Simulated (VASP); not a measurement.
# Al16SiH4 in VASP: notebook, part 2 of 3

VASP 6.6.1. Earlier steps stand in the parts before.

### 3 Single point, PBE+D3(BJ)

File INCAR:

```
  PREC = Accurate
  ENCUT = 400
  EDIFF = 1E-6
  ISMEAR = 0
  SIGMA = 0.1
  LREAL = F
  LASPH = T
  NELM = 120
  ALGO = Normal
  ISIF = 2
  LWAVE = F
  LCHARG = F
  GGA = PE
  IVDW = 12
  NBANDS = 44
  GGA_COMPAT = F
  NELMDL = -8
```

File KPOINTS:

```
Automatic mesh
0
Gamma
  3 3 1
```

File POSCAR:

```
Al16SiH4
1.0
    5.7275650000      0.0000000000      0.0000000000
    2.8637820000      4.9602170000      0.0000000000
    0.0000000000      0.0000000000     20.0148060000
Al Si H
16 1 4
Direct
    0.0000000000      0.0000000000      0.0499630124
    0.4999999127      0.0000000000      0.0499630124
    0.0000000504      0.4999998992      0.0499630124
    0.5000001377      0.4999998992      0.0499630124
    0.1826928264      0.1378254218      0.1662514241
    0.6766198949      0.1423256281      0.1655817698
    0.1870571364      0.6353542597      0.1666852529
    0.6772998150      0.6451951598      0.1653854651
   -0.1426377974      0.2942365223      0.2809126404
    0.3612893081      0.2938631516      0.2848678124
   -0.1495312217      0.7972945538      0.2818619876
    0.3633535320      0.7917044758      0.2846846480
    0.0263349753     -0.0437632063      0.3942692225
    0.5386882761     -0.0522543671      0.4080321338
    0.0250111578      0.4527872470      0.3949588120
    0.5379760654      0.4458129554      0.4053657078
    0.4172802781      0.4790598879      0.5265864680
    0.5828501465      0.9169056515      0.4881787513
    0.2464479885      0.3556164982      0.5428674153
    0.6681046606      0.3444155770      0.5685485035
    0.2572186590      0.7700255856      0.5465123169
```

Potentials or basis: VASP PAW PBE potentials, release 64 (Al, Si, H).

The run is started by

```
$ cat potpaw_PBE.64/Al/POTCAR potpaw_PBE.64/Si/POTCAR potpaw_PBE.64/H/POTCAR > POTCAR
$ mpirun -np 1 vasp_std > vasp.out
```

OUTCAR:

```text
PREC = Accurate
   ENCUT = 400
   EDIFF = 1E-6
   ISMEAR = 0
   LREAL = F
   LASPH = T
   NELM = 120
   ISIF = 2
   GGA = PE
   IVDW = 12
   NELMDL = -8
 IVDW          = 12

 ion  position               nearest neighbor table
   1  0.000  0.000  0.050-   6 2.82   5 2.82   2 2.86   4 2.86   3 2.86   3 2.86   2 2.86   4 2.86
                             7 2.95
   2  0.500  0.000  0.050-   6 2.80   5 2.81   1 2.86   3 2.86   4 2.86   4 2.86   1 2.86   3 2.86
                             8 2.90
   3  0.000  0.500  0.050-   8 2.81   7 2.83   4 2.86   2 2.86   1 2.86   1 2.86   4 2.86   2 2.86
                             5 2.94
   4  0.500  0.500  0.050-   7 2.81   8 2.81   3 2.86   1 2.86   2 2.86   2 2.86   3 2.86   1 2.86
                             6 2.92
   5  0.183  0.138  0.166-   9 2.81   2 2.81   1 2.82   8 2.83   6 2.84   7 2.86   7 2.87   6 2.89
                            10 2.90   8 2.90  12 2.93   3 2.94
   6  0.677  0.142  0.166-   2 2.80   7 2.81   1 2.82   9 2.84   5 2.84   8 2.85  10 2.85   8 2.88
                             5 2.89  11 2.89   7 2.91   4 2.92
   7  0.187  0.635  0.167-   4 2.81   6 2.81   3 2.83   8 2.84  11 2.85   5 2.86   5 2.87  12 2.88
                             8 2.89  10 2.91   6 2.91   1 2.95
[... 240 lines left out ...]
      5      -4.1285      2.00000
      6      -3.1671      2.00000
[... 204 lines left out ...]
     39       4.7534      0.00000
     40       4.9128      0.00000
 [bands above 40 left out]

------------------------ aborting loop because EDIFF is reached ----------------------------------------

 Edisp (eV)   -4.51198

 E8    (eV) :    -2.0307

  FORCE on cell =-STRESS in cart. coord.  units (eV):
  Direction    XX          YY          ZZ          XY          YZ          ZX
  --------------------------------------------------------------------------------------
  -------------------------------------------------------------------------------------
  Total      -9.85248    -9.43866    -0.80935     0.04266     1.41618    -0.21309
  in kB     -27.76095   -26.59492    -2.28048     0.12020     3.99032    -0.60041
  external pressure =      -18.88 kB  Pullay stress =        0.00 kB

 VOLUME and BASIS-vectors are now :
 -----------------------------------------------------------------------------
  energy-cutoff  :      400.00
  volume of cell :      568.62
      direct lattice vectors                 reciprocal lattice vectors
     5.727565000  0.000000000  0.000000000     0.174594265 -0.100802024  0.000000000
     2.863782000  4.960217000  0.000000000     0.000000000  0.201604083  0.000000000
     0.000000000  0.000000000 20.014806000     0.000000000  0.000000000  0.049963012

 POSITION                                       TOTAL-FORCE (eV/Angst)
 -----------------------------------------------------------------------------------
      0.00000      0.00000      1.00000        -0.022869     -0.022048      0.025525
      2.86378      0.00000      1.00000         0.047002     -0.087455     -0.039470
      1.43189      2.48011      1.00000        -0.026902     -0.022422      0.029533
      4.29567      2.48011      1.00000         0.020399     -0.064721      0.023425
      1.44109      0.68364      3.32749        -0.006766      0.023165     -0.006905
      4.28297      0.70597      3.31409        -0.002380      0.000505      0.007487
[... 13 lines left out ...]
      4.81294      1.70838     11.37939        -0.022978      0.001828     -0.012188
      3.67842      3.81949     10.93834         0.006988      0.031889      0.010272
 -----------------------------------------------------------------------------------
    total drift:                               -0.000179     -0.000139     -0.000187

  FREE ENERGIE OF THE ION-ELECTRON SYSTEM (eV)
  ---------------------------------------------------
  free  energy   TOTEN  =       -80.2586887654 eV

  energy  without entropy=      -80.2114766248  energy(sigma->0) =      -80.23508270
```

Wall time 4.4 min (1 thread of Intel Xeon 8481C, shared host); peak memory 0.55 GiB.

Results:

| Property | Result |
| --- | --- |
| Free energy | -80.2587 eV |
| Largest force | 0.107 eV/Å |
| Band gap on the k mesh | zero (bands 28 and 29 overlap by 0.14 eV) |
| Dispersion energy per atom | -0.215 eV |

Forces in eV/Å, atoms in the order of the input:
```
Al  -0.023 -0.022  0.026
Al   0.047 -0.087 -0.039
Al  -0.027 -0.022  0.030
Al   0.020 -0.065  0.023
Al  -0.007  0.023 -0.007
Al  -0.002  0.001  0.007
Al   0.012  0.010  0.010
Al   0.009  0.017  0.005
Al   0.015 -0.012 -0.002
Al   0.010  0.003  0.000
Al  -0.010  0.009 -0.005
Al  -0.009  0.014 -0.011
Al   0.001  0.009  0.005
Al  -0.017 -0.023  0.022
Al  -0.005 -0.001 -0.011
Al  -0.001  0.028 -0.017
Si   0.017  0.027 -0.009
H   -0.037  0.026  0.004
H    0.022  0.031 -0.029
H   -0.023  0.002 -0.012
H    0.007  0.032  0.010
```

Caveat: the k points lie up to 0.42 Å⁻¹ apart; there is no dipole correction, which matters where the two faces differ.

### 4 Single point, PBE+D3(BJ)

File INCAR:

```
SYSTEM = Al16SiH4
PREC     = Accurate       ! precision mode
ENCUT    = 400            ! plane-wave cutoff, eV
EDIFF    = 1E-6           ! SCF threshold, eV
ISMEAR   = 0              ! smearing method
SIGMA    = 0.1            ! smearing width, eV
LREAL    = .False.        ! projectors in reciprocal space
LASPH    = .True.         ! aspherical terms in the spheres
NELM     = 120            ! most SCF steps
ALGO     = Normal         ! electronic algorithm
ISIF     = 2              ! what is computed and relaxed
LWAVE    = .False.        ! write WAVECAR
LCHARG   = .True.         ! write CHGCAR
GGA      = PE             ! functional
IVDW     = 12             ! dispersion correction
LELF     = .True.         ! ELF
LVHAR    = .True.       
NBANDS   = 44             ! bands
GGA_COMPAT= .False.      
NELMDL   = -8
```

File KPOINTS:

```
regular mesh
0
Gamma
  3 3 1
  0 0 0
```

File POSCAR:

```
Al16SiH4
1.0
    5.7275650000      0.0000000000      0.0000000000
    2.8637820000      4.9602170000      0.0000000000
    0.0000000000      0.0000000000     20.0148060000
Al Si H
16 1 4
Direct
    0.0000000000      0.0000000000      0.0499630124
    0.4999999127      0.0000000000      0.0499630124
    0.0000000504      0.4999998992      0.0499630124
    0.5000001377      0.4999998992      0.0499630124
    0.1661762360      0.1675469037      0.1669649459
    0.6670220715      0.1658760091      0.1672434397
    0.1664860209      0.6667726432      0.1667089354
    0.6673964932      0.6671081124      0.1670694185
   -0.1649563615      0.3332489284      0.2846790521
    0.3328770390      0.3329370469      0.2842961356
   -0.1667679688      0.8332863260      0.2846112523
    0.3332683249      0.8342171320      0.2842286855
   -0.0027071327      0.0026553274      0.4012128821
    0.4991338408      0.0018257266      0.4018919294
   -0.0015588098      0.5022387125      0.4024046998
    0.4991564608      0.5009361486      0.3986605216
    0.5116866651      0.5072447435      0.5724604575
    0.3177161044      0.6988829319      0.5223992179
    0.5883601377      0.2242272868      0.5545175407
    0.7553549670      0.5378748551      0.5717510827
    0.3820853575      0.5730569852      0.6394152409
```

The run is started by

```
$ cat potpaw_PBE.64/Al/POTCAR potpaw_PBE.64/Si/POTCAR potpaw_PBE.64/H/POTCAR > POTCAR
$ mpirun -np 1 vasp_std > vasp.out
```

Run time: 2.6 min. Hardware: 1 thread of Intel Xeon 8481C, shared host; peak memory 0.52 GiB.

The run converged. Its results:

* Free energy: -80.4417 eV
* Largest force: 0.170 eV/Å
* Band gap on the k mesh: zero (bands 28 and 29 overlap by 0.48 eV)
* Dispersion energy per atom: -0.209 eV

Forces on the atoms (eV/Å):
```
Al   0.008 -0.006  0.019
Al  -0.003  0.000  0.028
Al   0.004 -0.002  0.024
Al  -0.004  0.005 -0.043
Al   0.000  0.002 -0.015
Al  -0.002 -0.003 -0.006
Al  -0.004  0.003 -0.006
Al   0.003  0.000 -0.006
Al   0.001  0.003 -0.015
Al  -0.006 -0.002 -0.020
Al  -0.002  0.001 -0.010
Al  -0.004  0.003 -0.022
Al  -0.003  0.001 -0.018
Al  -0.007  0.007 -0.021
Al  -0.010  0.007  0.001
Al   0.001  0.006 -0.067
Si   0.102 -0.135  0.012
H   -0.098  0.047 -0.040
H    0.009  0.058 -0.004
H    0.031 -0.030  0.053
H   -0.017  0.036  0.158
```

Levels at points of the mesh, in eV from the Fermi level:
| k point | band 23 | band 24 | band 25 | band 26 | band 27 | band 28 | band 29 | band 30 | band 31 | band 32 |
| --- | --- | --- | --- | --- | --- | --- | --- | --- | --- | --- |
| (0.00, 0.00, 0.00) | -2.68 | -2.65 | -2.11 | -2.11 | -2.08 | -0.57 | -0.28 | -0.27 | -0.24 | -0.08 |

Caveat: the k points lie up to 0.42 Å⁻¹ apart; there is no dipole correction, which matters where the two faces differ.

### 5 Single point, PBE+D3(BJ)

File INCAR:

```
  PREC = Accurate
  ENCUT = 400
  EDIFF = 1E-6
  ISMEAR = 0
  SIGMA = 0.1
  LREAL = False
  LASPH = True
  NELM = 120
  ALGO = Normal
  ISIF = 2
  LWAVE = False
  LCHARG = False
  GGA = PE
  IVDW = 12
  NBANDS = 44
  GGA_COMPAT = False
  NELMDL = -8
```

File KPOINTS:

```
Automatic mesh
0
Gamma
  3 3 1
```

File POSCAR:

```
Al16SiH4
1.0
    5.7275650000      0.0000000000      0.0000000000
    2.8637820000      4.9602170000      0.0000000000
    0.0000000000      0.0000000000     20.0148060000
Al Si H
16 1 4
Direct
    0.0000000000      0.0000000000      0.0499630000
    0.5000000000      0.0000000000      0.0499630000
    0.0000000000      0.5000000000      0.0499630000
    0.5000000000      0.5000000000      0.0499630000
    0.1669221529      0.1669438525      0.1672107597
    0.6670826182      0.1664581248      0.1672332295
    0.1664275510      0.6671771706      0.1672367870
    0.6671092460      0.6671176806      0.1672354140
   -0.1652622970      0.3333487157      0.2860376505
    0.3332859289      0.3333242254      0.2860495581
   -0.1662696228      0.8338376017      0.2861126777
    0.3332770758      0.8348282220      0.2860367652
    0.0005784270      0.0006972911      0.4036381869
    0.5007586194      0.0006446567      0.4037021593
    0.0005740835      0.5008636643      0.4036580134
    0.5006807348      0.5007979606      0.4015659549
    0.4853191997      0.4821694586      0.5899570252
    0.2025906295      0.6477779032      0.5652744377
    0.6013285399      0.1994406387      0.5653653308
    0.6508564982      0.5981408888      0.5644364061
    0.4866329911      0.4834578434      0.6646447785
```

The run is started by

```
$ cat potpaw_PBE.64/Al/POTCAR potpaw_PBE.64/Si/POTCAR potpaw_PBE.64/H/POTCAR > POTCAR
$ mpirun -np 1 vasp_std > vasp.out
```

Wall time 3.6 min (1 thread of Intel Xeon 8481C, shared host); peak memory 0.55 GiB.

Results (log left out):

| Property | Result |
| --- | --- |
| Free energy | -80.4854 eV |
| Largest force | 0.006 eV/Å |
| Band gap on the k mesh | zero (bands 28 and 29 overlap by 0.51 eV) |
| Dispersion energy per atom | -0.206 eV |

Forces on the atoms (eV/Å):
```
Al   0.001  0.001  0.005
Al   0.001  0.001  0.004
Al   0.001  0.000  0.004
Al   0.001  0.001 -0.004
Al   0.000  0.000  0.000
Al   0.000 -0.001  0.000
Al  -0.001  0.001  0.000
Al   0.001  0.001  0.000
Al   0.002 -0.001 -0.004
Al  -0.002 -0.002 -0.005
Al   0.000  0.000 -0.002
Al   0.000  0.002 -0.005
Al  -0.001  0.000  0.001
Al   0.001  0.000  0.001
Al   0.001  0.001  0.001
Al   0.000  0.000  0.001
Si  -0.001 -0.001  0.001
H    0.003 -0.003  0.002
H   -0.001  0.004  0.002
H   -0.005 -0.003  0.000
H    0.000  0.000 -0.005
```

Levels at points of the mesh, in eV from the Fermi level:
| k point | band 24 | band 25 | band 26 | band 27 | band 28 | band 29 | band 30 | band 31 |
| --- | --- | --- | --- | --- | --- | --- | --- | --- |
| (0.00, 0.00, 0.00) | -2.61 | -2.04 | -2.04 | -2.04 | -0.60 | -0.24 | -0.22 | -0.22 |

Caveat: the k points lie up to 0.42 Å⁻¹ apart, too coarse for converged energies and pressures of a metal; there is no dipole correction, which matters where the two faces differ.

[end of part 2 of 3]
